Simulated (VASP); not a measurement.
Set up this calculation in VASP 6.6.1, as the native input.

```yaml
Task: single point
Functional: r2SCAN
Potentials_or_basis: VASP PAW PBE potentials, release 64 (Al, Ga_d, N_h)
Cutoff: 1460 eV
k_mesh: 8 × 8 × 6
Occupations: gaussian, width 0.02 eV
Spin: no spin polarisation
Dipole_correction: no
Further_INCAR_settings: ALGO = Normal; EDIFF = 1e-06; NBANDS = 21
```

The system is AlGaN2.

```
Al Ga N
1.0
     2.95021    0.00000    0.00000
     0.00000    2.95021    0.00000
     0.00000    0.00000    4.58156
Al Ga N
1 1 2
Direct
  0.50000 0.50000 0.50000
  0.00000 0.00000 0.00000
  0.50000 0.00000 0.74003
  0.00000 0.50000 0.25997
```

This cell differs from its parent crystal: biaxial strain in the a-b plane: -6.0 %.

One way to write it, as run:

POSCAR

```
AlGaN2
1.0
    2.9502148397      0.0000000000      0.0000000000
    0.0000000000      2.9502148397      0.0000000000
    0.0000000000      0.0000000000      4.5815615823
Al Ga N
1 1 2
Direct
    0.5000000000      0.5000000000      0.5000000000
    0.0000000000      0.0000000000      0.0000000000
    0.5000000000      0.0000000000      0.7400282838
    0.0000000000      0.5000000000      0.2599717162
```

INCAR.step1

```
PREC = Accurate
ENCUT = 1460
ISMEAR = 0
SIGMA = 0.02
LREAL = False
LASPH = True
NELM = 120
NBANDS = 21
GGA = PE
ALGO = Normal
EDIFF = 1E-5
LWAVE = True
LCHARG = False
GGA_COMPAT = False
```

INCAR.step2

```
PREC = Accurate
ENCUT = 1460
EDIFF = 1E-6
ISMEAR = 0
SIGMA = 0.02
LREAL = False
LASPH = True
NELM = 120
ALGO = Normal
ISIF = 2
LWAVE = False
LCHARG = False
METAGGA = R2SCAN
LMIXTAU = True
NBANDS = 21
ISTART = 1
GGA_COMPAT = False
```

KPOINTS

```
regular mesh
0
Gamma
  8 8 6
```

Potentials or basis: VASP PAW PBE potentials, release 64 (Al, Ga_d, N_h).

Command:

```bash
$ cat potpaw_PBE.64/Al/POTCAR potpaw_PBE.64/Ga_d/POTCAR potpaw_PBE.64/N_h/POTCAR > POTCAR
$ cp INCAR.step1 INCAR
$ mpirun -np 1 vasp_std > vasp.out
$ cp INCAR.step2 INCAR
$ mpirun -np 1 vasp_std > vasp.out
```

Results of the run:

* Pressure: 21.3 GPa
* Largest force: 0.097 eV/Å
* Band gap on the k mesh: 3.55 eV (least direct gap 3.86 eV)

Caveat: the cell differs from its parent crystal (biaxial strain in the a-b plane: -6.0 %); the stress differs along the axes, from 10 to 27 GPa; the PAW data sets were made with another functional, which shifts forces and pressure a little.

Wall time 8.1 min on 1 thread of AMD EPYC 9R45 (Zen 5) (shared host), peak memory 0.47 GiB.
